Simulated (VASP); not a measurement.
# Sc3Ge (P4/mmm) in VASP: notebook

The runs below take Sc3Ge through single point, with PBE.

Everything below comes from runs of VASP 6.6.1. Logs are shortened: lines on timing, memory, paths and dates and some standing lists are left out, and cuts for length are marked.

## 1. The cell of the first run

The structure is tetragonal, space group P4/mmm (No. 123). The conventional cell has a = 4.371 Å, b = 4.371 Å, c = 4.311 Å, α = 90.00°, β = 90.00°, γ = 90.00°. Sc (site symmetry 4/mmm) has 8 Sc at 3.07 Å and 4 Ge at 3.09 Å within 4.0 Å. Sc (site symmetry mmm) has 8 Sc at 3.07 to 3.09 Å and 4 Ge at 3.07 Å within 4.0 Å. Ge (site symmetry 4/mmm) has 12 Sc at 3.07 to 3.09 Å within 4.0 Å.

The cell was generated, and may not be a known phase.

## 2. Single point, PBE

File INCAR:

```
PREC = Accurate ; ENCUT = 500
EDIFF = 1E-6 ; ISMEAR = 0
SIGMA = 0.1 ; LREAL = False
LASPH = True ; NELM = 120
ALGO = Normal ; ISIF = 2
LWAVE = False ; LCHARG = True
GGA = PE ; LELF = True
LVHAR = True ; NBANDS = 32
GGA_COMPAT = False
```

File KPOINTS:

```
Automatic mesh
0
Gamma
  4 4 6
```

File POSCAR:

```
Sc3Ge
1.0
    4.3706224278      0.0000000000      0.0000000000
    0.0000000000      4.3706224278      0.0000000000
    0.0000000000      0.0000000000      4.3105370372
Sc Ge
3 1
Direct
    0.0000000000      0.0000000000      0.5000000000
    0.0000000000      0.5000000000      0.0000000000
    0.5000000000      0.0000000000      0.0000000000
    0.5000000000      0.5000000000      0.5000000000
```

Potentials or basis: VASP PAW PBE potentials, release 64 (Sc_sv, Ge_d).

Launch:

```sh
cat potpaw_PBE.64/Sc_sv/POTCAR potpaw_PBE.64/Ge_d/POTCAR > POTCAR
mpirun -np 1 vasp_std > vasp.out
```

OUTCAR:

```text
PREC = Accurate
   ENCUT = 500
   EDIFF = 1E-6
   ISMEAR = 0
   LREAL = False
   LASPH = True
   NELM = 120
   ISIF = 2
   GGA = PE

 ion  position               nearest neighbor table
   1  0.000  0.000  0.500-   2 3.07   3 3.07   2 3.07   3 3.07   2 3.07   2 3.07   3 3.07   3 3.07
                             4 3.09   4 3.09   4 3.09   4 3.09
   2  0.000  0.500  0.000-   1 3.07   4 3.07   1 3.07   4 3.07   1 3.07   1 3.07   4 3.07   4 3.07
                             3 3.09   3 3.09   3 3.09   3 3.09
   3  0.500  0.000  0.000-   1 3.07   4 3.07   1 3.07   4 3.07   4 3.07   4 3.07   1 3.07   1 3.07
                             2 3.09   2 3.09   2 3.09   2 3.09
   4  0.500  0.500  0.500-   2 3.07   3 3.07   2 3.07   3 3.07   3 3.07   3 3.07   2 3.07   2 3.07
                             1 3.09   1 3.09   1 3.09   1 3.09

  LATTYP: Found a simple tetragonal cell.
 ALAT       =     4.3706224278
 C/A-ratio  =     0.9862524408

  Lattice vectors:

 A1 = (   4.3706224278,   0.0000000000,   0.0000000000)
 A2 = (   0.0000000000,   4.3706224278,   0.0000000000)
 A3 = (   0.0000000000,   0.0000000000,   4.3105370372)

Analysis of symmetry for initial positions (statically):
=====================================================================
 Subroutine PRICEL returns:
 Original cell was already a primitive cell.

 Routine SETGRP: Setting up the symmetry group for a
 simple tetragonal supercell.

 Subroutine GETGRP returns: Found 16 space group operations
 (whereof 16 operations were pure point group operations)
 out of a pool of 16 trial point group operations.

The static configuration has the point symmetry D_4h.

Analysis of symmetry for dynamics (positions and initial velocities):
=====================================================================
 Subroutine PRICEL returns:
 Original cell was already a primitive cell.

 Routine SETGRP: Setting up the symmetry group for a
 simple tetragonal supercell.

 Subroutine GETGRP returns: Found 16 space group operations
 (whereof 16 operations were pure point group operations)
 out of a pool of 16 trial point group operations.

The dynamic configuration has the point symmetry D_4h.

 Subroutine INISYM returns: Found 16 space group operations
 (whereof 16 operations are pure point group operations),
 and found     1 'primitive' translations

----------------------------------------------------------------------------------------

                                     Primitive cell
[... 87 lines left out ...]
   ICHARG =      2    charge: 1-file 2-atom 10-const
   ISPIN  =      1    spin polarized calculation?
   LNONCOLLINEAR =      F non collinear calculations
   LSORBIT =      F    spin-orbit coupling
   LASPH  =      T    aspherical Exc in radial PAW
   ENCUT  =  500.0 eV  36.75 Ry    6.06 a.u.   7.97  7.97  7.86*2*pi/ulx,y,z
   NELM   =    120;   NELMIN=  2; NELMDL= -5     # of ELM steps
   EDIFF  = 0.1E-05   stopping-criterion for ELM
   LREAL  =      F    real-space projection
[... 7 lines left out ...]
   TEBEG  =    0.0;   TEEND  =   0.0 temperature during run
   PSTRESS=    0.0 pullay stress
   NELECT =      47.0000    total number of electrons
   NUPDOWN=      -1.0000    fix difference up-down
   EMIN   =  10.00;   EMAX   =-10.00  energy-range for DOS
   EFERMI =   0.00;   METHOD = LEGACY
   ISMEAR =     0;   SIGMA  =   0.10  broadening in eV -4-tet -1-fermi 0-gaus
   EFERMI_NEDOS =   21; number of points for ismear=-14 and -15
   IALGO  =     38    algorithm
   IMIX   =      4    mixing-type and parameters
     AMIX     =   0.40;   BMIX     =  1.00
     AMIX_MAG =   1.60;   BMIX_MAG =  1.00
  volume/ion in A,a.u.               =      20.59       138.92
  Fermi-wavevector in a.u.,A,eV,Ry     =   1.358005  2.566258 25.091570  1.844178
  Thomas-Fermi vector in A             =   2.484875
   LORBIT       =      0    0 simple, 1 ext, 2 COOP (PROOUT), +10 PAW based schemes
   GGA     = PE    functional components
   LHFCALC =     F    Hartree Fock is set to
   AEXX    =    0.0000 exact exchange contribution
   IVDW    =     0    specifies the selected vdW correction
   LEPSILON=     F    determine dielectric tensor
   LRPA    =     F    only Hartree local field effects (RPA)
 non-spin polarized calculation
 Gauss-broadening in eV      SIGMA  =   0.10
  energy-cutoff  :      500.00
  volume of cell :       82.34
 maximum number of plane-waves:      2112
 NGX is ok and might be reduce to    32
   NGX = 15   NGY = 15   NGZ = 15

 number of electron      46.9999974 magnetization

 Free energy of the ion-electron system (eV)
  ---------------------------------------------------
  ext. energy  EPLUGINS =         0.00000000
  ---------------------------------------------------
  free energy    TOTEN  =       -24.84683655 eV

  energy without entropy =      -24.81171268  energy(sigma->0) =      -24.82927461

 E-fermi :   5.3271     XC(G=0): -10.6617

 val. band max:        5.3004558207   @ k =   0.0000   0.0000   0.1667
 cond. band min:       5.3374221975   @ k =   0.2500   0.0000   0.5000
 fundamental gap:      0.0369663767
 Fermi energy:         5.3271251406

 k-point     1 :       0.0000    0.0000    0.0000
  band No.  band energies     occupation
      1     -44.1322      2.00000
      2     -44.0215      2.00000
      3     -43.9906      2.00000
      4     -22.9664      2.00000
      5     -22.9654      2.00000
      6     -22.9654      2.00000
[... 829 lines left out ...]
     31       7.5682      0.00000
     32       7.8290      0.00000

------------------------ aborting loop because EDIFF is reached ----------------------------------------

  FORCE on cell =-STRESS in cart. coord.  units (eV):
  Direction    XX          YY          ZZ          XY          YZ          ZX
  --------------------------------------------------------------------------------------
  -------------------------------------------------------------------------------------
  Total        0.0392394      0.0392394      0.1384008      0.0000000     -0.0000000      0.0000000
  in kB        0.7635105      0.7635105      2.6929686      0.0000000     -0.0000000      0.0000000
  external PRESSURE =       1.4066632 kB  Pullay stress =       0.0000000 kB

 VOLUME and BASIS-vectors are now :
 -----------------------------------------------------------------------------
  energy-cutoff  :      500.00
  volume of cell :       82.34
      direct lattice vectors                 reciprocal lattice vectors
     4.370622428  0.000000000  0.000000000     0.228800363  0.000000000  0.000000000
     0.000000000  4.370622428  0.000000000     0.000000000  0.228800363  0.000000000
     0.000000000  0.000000000  4.310537037     0.000000000  0.000000000  0.231989655

 POSITION                                       TOTAL-FORCE (eV/Angst)
 -----------------------------------------------------------------------------------
      0.00000      0.00000      2.15527         0.000000      0.000000      0.000000
      0.00000      2.18531      0.00000         0.000000      0.000000      0.000000
      2.18531      0.00000      0.00000         0.000000      0.000000      0.000000
      2.18531      2.18531      2.15527         0.000000      0.000000      0.000000
 -----------------------------------------------------------------------------------
    total drift:                                0.000000      0.000000     -0.000000

  FREE ENERGIE OF THE ION-ELECTRON SYSTEM (eV)
  ---------------------------------------------------
  free  energy   TOTEN  =       -24.8468365455 eV

  energy  without entropy=      -24.8117126788  energy(sigma->0) =      -24.82927461
```

stdout:

```text
POSCAR found type information on POSCAR ScGe
 POSCAR found :  2 types and       4 ions
 scaLAPACK will be used
 LDA part: xc-table for (Slater+PW92), standard interpolation
 POSCAR, INCAR and KPOINTS ok, starting setup
 FFT: planning ... GRIDC
 FFT: planning ... GRID_SOFT
 FFT: planning ... GRID
 WAVECAR not read
 entering main loop
```

Wall time 38 s (1 thread of Intel Xeon (Emerald Rapids), shared host); peak memory 0.2 GiB.

Results:

* Free energy: -24.8468 eV
* Pressure: 0.1 GPa
* Band gap on the k mesh: zero (an odd number of electrons rules out a gap without spin polarisation)

Levels at points of the mesh, in eV from the Fermi level:
```
           k point  band 21  band 22  band 23  band 24  band 25  band 26
(0.00, 0.00, 0.00)    -1.18    -0.70    -0.70    -0.59    -0.56    -0.56
(0.50, 0.00, 0.00)    -1.69    -1.64    -0.07     0.05     0.80     0.88
(0.50, 0.50, 0.00)    -1.94    -1.53     0.15     0.28     0.28     1.11
(0.00, 0.00, 0.50)    -1.79    -1.62    -0.05     0.07     0.82     0.82
(0.50, 0.00, 0.50)    -2.01    -1.48     0.08     0.26     0.29     1.03
(0.50, 0.50, 0.50)    -2.25    -1.59    -1.59    -1.58     0.51     1.23
```

## 3. Single point, PBE, collinear spin

File INCAR:

```
PREC = Accurate
ENCUT = 500
EDIFF = 1E-6
ISMEAR = 0
SIGMA = 0.1
LREAL = F
LASPH = T
NELM = 200
ALGO = Normal
ISIF = 2
LWAVE = F
LCHARG = T
ISPIN = 2
MAGMOM = 1 1 1 0
LORBIT = 11
LMAXMIX = 4
GGA = PE
LELF = T
LVHAR = T
NBANDS = 36
GGA_COMPAT = F
```

File KPOINTS:

```
Automatic mesh
0
Gamma
  4 4 4
```

POSCAR is that of step 2.

Potentials or basis: VASP PAW PBE potentials, release 64 (Sc_sv, Ge_d).

Launch:

```sh
cat potpaw_PBE.64/Sc_sv/POTCAR potpaw_PBE.64/Ge_d/POTCAR > POTCAR
mpirun -np 1 vasp_std > vasp.out
```

It took 83 s on 1 thread of Intel Xeon (Emerald Rapids), shared host; peak memory 0.24 GiB.

Results (log left out):

* Free energy: -24.8708 eV
* Pressure: 0.5 GPa
* Net moment: 1.33 μB per cell
* Site moments: Sc +0.33, +0.32 (each value once); Ge -0.02 μB
* Valence electrons inside the program's atomic spheres: Sc 9.50, 9.49 (each value once); Ge 12.32

Stress tensor (GPa, compression positive):
```
0.21 0.00 0.00
0.00 0.21 0.00
0.00 0.00 1.10
```

Levels at points of the mesh, in eV from the Fermi level:
Spin up:
```csv
k point,band 20,band 21,band 22,band 23,band 24,band 25,band 26,band 27,band 28,band 29
"(0.00, 0.00, 0.00)",-1.24,-1.19,-0.76,-0.74,-0.74,-0.72,-0.72,-0.57,2.25,2.25
"(0.50, 0.00, 0.00)",-1.83,-1.73,-1.66,-0.27,0.03,0.62,0.70,1.27,1.48,1.78
"(0.50, 0.50, 0.00)",-3.70,-1.95,-1.64,-0.04,0.18,0.18,0.92,0.92,1.81,2.11
"(0.00, 0.00, 0.50)",-1.84,-1.84,-1.63,-0.25,0.04,0.62,0.62,1.41,1.46,1.84
"(0.50, 0.00, 0.50)",-3.66,-2.03,-1.59,-0.12,0.15,0.17,0.86,0.88,1.87,2.15
"(0.50, 0.50, 0.50)",-2.24,-2.24,-1.77,-1.77,-1.76,0.40,1.12,1.23,1.23,2.23
```
Spin down:
```tsv
k point	band 19	band 20	band 21	band 22	band 23	band 24	band 25	band 26	band 27	band 28
(0.00, 0.00, 0.00)	-2.82	-1.12	-1.07	-0.60	-0.60	-0.45	-0.27	-0.24	-0.24	2.49
(0.50, 0.00, 0.00)	-4.54	-1.65	-1.55	-1.46	0.15	0.28	1.15	1.22	1.45	1.69
(0.50, 0.50, 0.00)	-3.54	-3.54	-1.84	-1.22	0.51	0.53	0.53	1.42	1.42	1.92
(0.00, 0.00, 0.50)	-4.52	-1.66	-1.66	-1.43	0.16	0.30	1.15	1.15	1.57	1.68
(0.50, 0.00, 0.50)	-3.52	-3.50	-1.91	-1.18	0.44	0.51	0.53	1.35	1.37	1.97
(0.50, 0.50, 0.50)	-2.20	-2.17	-2.17	-1.25	-1.25	-1.25	0.83	1.44	1.53	1.53
```

Caveat: the k points lie up to 0.36 Å⁻¹ apart.

The gap in the log of VASP goes by the Fermi energy; the results here count the filled bands.